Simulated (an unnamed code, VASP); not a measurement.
**One calculation of Ag, two programs**

```
CELL_PARAMETERS angstrom
0.00000 2.07375 2.07375
2.07375 0.00000 2.07375
2.07375 2.07375 0.00000
ATOMIC_POSITIONS crystal
Ag 0.00000 0.00000 0.00000
```

Alike in both runs: functional PBE; k mesh 18 × 18 × 18; occupations gaussian, width 0.1 eV; no spin polarisation.

The unnamed code relaxed the structure, and its values are those at the end. VASP's run is a single point on that final structure, the one shown.

|  | VASP | unnamed code |
| --- | --- | --- |
| version | VASP 6.6.1 | unnamed code |
| potentials or method | VASP PAW PBE potentials, release 64 (Ag) | scalar-relativistic, plane waves, PAW |
| plane-wave cutoff (eV) | 520 | 420 |
| valence electrons in the cell | 11 | 19 |

|  | VASP | unnamed code | unnamed code less VASP |
| --- | --- | --- | --- |
| gap on the k mesh at the Fermi level (eV) | none | none | - |
| pressure (GPa) | -0.1 | 0.0 | +0.12 |

A gap of «none» marks a metal or a gap that the smearing closes. The functional is the same, so the differences come from potentials, cutoffs and numerics. VASP's potentials hold 11 valence electrons a cell and the unnamed code's 19, so a difference there can come from the potentials and not from the codes.

How long it took:

- unnamed code: 9.5 s of wall time on 1 thread of an AMD EPYC 7R13 (Zen 3), started by `dft run input.yaml --threads 1 --pin off --max-ram 2560MiB --backend cpu --events-out ev --progress --plain --runs-dir out`.

Each run was timed once on a shared host, so it is rough. The unnamed code's time covers its whole relaxation, of 5 steps. The unnamed code was a development build. These times show the scale of the cost.
